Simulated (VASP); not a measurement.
**Te: electric field gradients with PBE**

Te:

```
Te
1.0
     3.20005    0.00000    0.00000
     0.00000    3.20005    0.00000
     0.00000    0.00000    3.20005
Te
1
Direct
  0.00000 0.00000 0.00000
```

This isn't the form of Te at room conditions, which is trigonal, of chains.

```
Program                : VASP 6.6.1
Task                   : electric field gradients
Functional             : PBE
Potentials or basis    : VASP PAW PBE potentials, release 64 (Te)
Cutoff                 : 400 eV
k mesh                 : 11 × 11 × 11
Occupations            : fermi-dirac, width 0.03 eV
Spin                   : no spin polarisation
Dipole correction      : no
Further INCAR settings : ALGO = Normal; EDIFF = 1e-08; NBANDS = 9
```

* Pressure: 0.0 GPa
* Band gap on the k mesh: zero (bands 3 and 4 overlap by 5.37 eV)
* Largest electric field gradient by atom: under 0.05 V/Å² on every atom

Levels at points of the mesh, in eV from the Fermi level:
| k point | band 1 | band 2 | band 3 | band 4 | band 5 | band 6 | band 7 | band 8 |
| --- | --- | --- | --- | --- | --- | --- | --- | --- |
| (0.00, 0.00, 0.00) | -13.55 | 1.22 | 1.22 | 1.22 | 6.08 | 6.08 | 6.52 | 17.44 |

Run time: 16 s on 1 thread of Intel Xeon 8259CL, with other jobs on the host, peak memory 0.11 GiB.

Caveat: spin-orbit coupling is left out, which moves the levels of the heavy elements.
